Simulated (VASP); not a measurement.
Here is a VASP 6.6.1 calculation.

The input POSCAR:

```
Ga
1.0
    2.7784220849      0.0000000000      0.0000000000
    0.0000000000      3.2816087900      0.0000000000
   -1.3434310986      0.0000000000      3.9902731763
Ga
2
Direct
    0.1345962700      0.7500000000      0.7701668300
    0.8654037300      0.2500000000      0.2298331700
```

File INCAR.step1:

```
SYSTEM = Ga
PREC = Accurate
ENCUT = 520
EDIFF = 1E-5
ISMEAR = -1
SIGMA = 0.05
LREAL = .FALSE.
LASPH = .TRUE.
NELM = 100
ALGO = Normal
ISIF = 2
LWAVE = .TRUE.
LCHARG = .FALSE.
GGA = PE
NBANDS = 20
```

File INCAR.step2:

```
SYSTEM = Ga
PREC = Accurate
ENCUT = 520
EDIFF = 1E-6
ISMEAR = -1
SIGMA = 0.05
LREAL = .FALSE.
LASPH = .TRUE.
NELM = 100
ALGO = Normal
ISIF = 2
LWAVE = .FALSE.
LCHARG = .FALSE.
METAGGA = R2SCAN
LHFCALC = .TRUE.
AEXX = 0.1
LMIXTAU = .TRUE.
PRECFOCK = Normal
ISTART = 1
NBANDS = 20
```

The input KPOINTS:

```
regular mesh
0
G
  5 4 4
  0 0 0
```

Potentials or basis: VASP PAW PBE potentials, release 64 (Ga_d).

Launch:

```sh
$ cat potpaw_PBE.64/Ga_d/POTCAR > POTCAR
$ cp INCAR.step1 INCAR
$ mpirun -np 1 vasp_std > vasp.out
$ cp INCAR.step2 INCAR
$ mpirun -np 1 vasp_std > vasp.out
```

What does it give for the pressure?

-0.1 GPa.

Estimate the largest force.

0.049 eV/Å.

What does it give for the band gap on the k mesh?

Zero (bands 13 and 14 overlap by 9.48 eV).

Forces on the atoms (eV/Å):
```
Ga   0.022  0.000  0.043
Ga  -0.022  0.000 -0.043
```

Caveat: the k points lie up to 0.48 Å⁻¹ apart, too coarse for converged energies and pressures of a metal; the PAW data sets were made with another functional, which shifts forces and pressure a little.

The r2SCANh single point behind this (2 atoms in its input) took 24 min of wall time on one MPI rank of AMD EPYC 9R45 (Zen 5). The host was shared, so the time is rough.
